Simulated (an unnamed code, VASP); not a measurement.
One calculation of Ir, two programs

INCAR

```
  ALGO = Normal
  EDIFF = 1E-6
  ENCUT = 500
  GGA = CA
  GGA_COMPAT = F
  ISIF = 2
  ISMEAR = 0
  LASPH = T
  LCHARG = F
  LREAL = F
  LWAVE = F
  NBANDS = 14
  NELM = 120
  PREC = Accurate
  SIGMA = 0.15
```

The input KPOINTS:

```
k-points
0
Gamma
  22 22 22
```

File POSCAR:

```
Ir
1.0
    0.0000000000      1.8882936738      1.8882936738
    1.8882936738      0.0000000000      1.8882936738
    1.8882936738      1.8882936738      0.0000000000
Ir
1
Direct
    0.0000000000      0.0000000000      0.0000000000
```

Input for the unnamed code:

```yaml
crystal:
  lattice:
    - [0.0, 1.8882936738, 1.8882936738]
    - [1.8882936738, 0.0, 1.8882936738]
    - [1.8882936738, 1.8882936738, 0.0]
  atoms:
    - { symbol: Ir, position: [0.0, 0.0, 0.0] }
basis:
  ecutwfc: 420
kpoints:
  mp_grid: { grid: [22, 22, 22] }
hamiltonian:
  xc: lda
  pseudopotentials: { kind: paw, paw: { folder: soft_1 } }
scf:
  occupations: { method: gaussian, width: 0.15 }
output:
  forces: true
  stress: true
  eigenvalues: true
```

Alike in both runs: task single point; functional LDA; k mesh 22 × 22 × 22; occupations gaussian, width 0.15 eV; no spin polarisation.

|  | VASP | unnamed code |
| --- | --- | --- |
| version | VASP 6.6.1 | unnamed code |
| potentials or method | VASP PAW LDA potentials, release 64 (Ir_sv_GW), cutoff 500 eV | scalar-relativistic, plane waves, PAW |
| valence electrons in the cell | 17 | 17 |

VASP gave:

- gap on the k mesh at the Fermi level (eV): none
- pressure (GPa): 10.2

Estimate the unnamed code's values.

gap on the k mesh at the Fermi level (eV): none; pressure (GPa): 11.9.

LDA's correlation is that of Perdew and Zunger in VASP and of Perdew and Wang (1992) in the unnamed code. A gap of «none» marks a metal or a gap that the smearing closes.

Neither program's run includes spin-orbit coupling.

Time and hardware:

|  | unnamed code | VASP |
| --- | --- | --- |
| wall time | 3.5 s | not given |
| run on | 1 thread | 1 core |
| processor | Intel Xeon Platinum 8223CL (Skylake/Cascade Lake) | Intel Xeon Platinum 8559C (Emerald Rapids) |
| launch command | `dft run input.yaml --threads 1 --pin off --max-ram 2048MiB --backend cpu --events-out ev --progress --plain --runs-dir out` | `mpirun -np 1 vasp_std > vasp.out` |

Each run was timed once on a shared host, so it is rough. A time includes anything else that the run computed. The unnamed code was a development build. These times show the scale of the cost.
